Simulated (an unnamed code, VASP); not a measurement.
Two plane-wave programs on Mo

Contents of INCAR:

```
SYSTEM = Mo
  ALGO = Normal
  EDIFF = 1E-6
  ENCUT = 520
  GGA = CA
  ISIF = 2
  ISMEAR = -1
  LASPH = .True.
  LCHARG = .False.
  LREAL = .False.
  LWAVE = .False.
  NBANDS = 13
  NELM = 80
  PREC = Accurate
  SIGMA = 0.1
```

The input KPOINTS:

```
k-points
0
Gamma
  7 7 7
  0 0 0
```

The input POSCAR:

```
Mo
1.0
   -1.5565618036      1.5565618036      1.5565618036
    1.5565618036     -1.5565618036      1.5565618036
    1.5565618036      1.5565618036     -1.5565618036
Mo
1
Direct
    0.0000000000      0.0000000000      0.0000000000
```

Input for the unnamed code:

```yaml
crystal:
  lattice:
    - [-1.5565618036, 1.5565618036, 1.5565618036]
    - [1.5565618036, -1.5565618036, 1.5565618036]
    - [1.5565618036, 1.5565618036, -1.5565618036]
  atoms:
    - { symbol: Mo, position: [0.0, 0.0, 0.0] }
hamiltonian:
  xc: lda
  pseudopotentials:
    kind: paw
    paw:
      Mo: "pseudopotentials/Mo.paw"
basis:
  ecutwfc: 420
  fft_grid_basis: typed
kpoints:
  mp_grid: { grid: [7, 7, 7], shift: [0, 0, 0] }
magnetization:
  spin_polarized: false
scf:
  occupations: { method: fermi_dirac, width: 0.1 }
  lower_state_search: "off"
output:
  stress: true
  write_density: true
  write_potential: true
  elf: true
  volumetric_format: npy
```

Alike in both runs: task single point; functional LDA; k mesh 7 × 7 × 7; occupations fermi-dirac, width 0.1 eV; no spin polarisation.

|  | VASP | unnamed code |
| --- | --- | --- |
| version | VASP 6.6.1 | unnamed code |
| potentials or method | VASP PAW LDA potentials, release 64 (Mo_sv), cutoff 520 eV | plane waves (420 eV) with PAW, scalar-relativistic |
| valence electrons in the cell | 14 | 14 |

VASP gave:

- pressure (GPa): 1.4

Q: Which values does the unnamed code return?

A: Pressure (GPa): 0.2.

LDA's correlation is that of Perdew and Zunger in VASP and of Perdew and Wang (1992) in the unnamed code.

The k mesh is coarse, so the values compare programs but aren't converged.

Run times:

|  | unnamed code | VASP |
| --- | --- | --- |
| wall time | 0.41 s | not given |
| run on | 2 threads | 1 core |
| processor | Arm Neoverse V1 | Intel Xeon 8259CL |
| launch command | `dft run input.yaml --threads 2 --pin off --max-ram 5120MiB --backend cpu --events-out ev --progress --plain --runs-dir out` | `mpirun -np 1 vasp_std > vasp.out` |

Each time is that of a single run on a host shared with other jobs, which can slow it. A time includes anything else that the run computed. The unnamed code was a development build.
